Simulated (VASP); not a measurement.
Input of a VASP 6.6.1 run:

Contents of INCAR:

```
  ALGO = Normal
  EDIFF = 1E-6
  ENCUT = 500
  GGA = PE
  GGA_COMPAT = F
  ISIF = 2
  ISMEAR = 0
  LASPH = T
  LCHARG = F
  LREAL = F
  LWAVE = F
  NBANDS = 24
  NELM = 120
  PREC = Accurate
  SIGMA = 0.1
```

KPOINTS

```
k-points
0
Gamma
  6 6 6
```

POSCAR

```
Hf2Mo
1.0
   -1.6978313789      1.6978313789      5.1911974756
    1.6978313789     -1.6978313789      5.1911974756
    1.6978313789      1.6978313789     -5.1911974756
Hf Mo
2 1
Direct
    0.6485182483      0.6485182483      0.0000000000
    0.3514817517      0.3514817517      0.0000000000
    0.0000000000      0.0000000000      0.0000000000
```

Potentials or basis: VASP PAW PBE potentials, release 64 (Hf_pv, Mo_sv).

Command:

```console
$ cat potpaw_PBE.64/Hf_pv/POTCAR potpaw_PBE.64/Mo_sv/POTCAR > POTCAR
$ mpirun -np 1 vasp_std > vasp.out
```

**Question.** Predict the band gap on the k mesh.

**Answer.** Zero (bands 17 and 18 overlap by 0.63 eV).

**Question.** Predict the pressure.

**Answer.** -0.3 GPa.

**Question.** Predict the largest force.

**Answer.** 0.053 eV/Å.

Stress tensor (GPa, compression positive):
```
-0.40  0.00  0.00
 0.00 -0.40  0.00
 0.00  0.00 -0.12
```

Caveat: spin-orbit coupling is left out, which moves the levels of the heavy elements.

Cost: the PBE single point behind this (3 atoms in its input) took 2.6 min (wall time) on one MPI rank of Intel Xeon 8481C. The host was shared, so the time is rough.
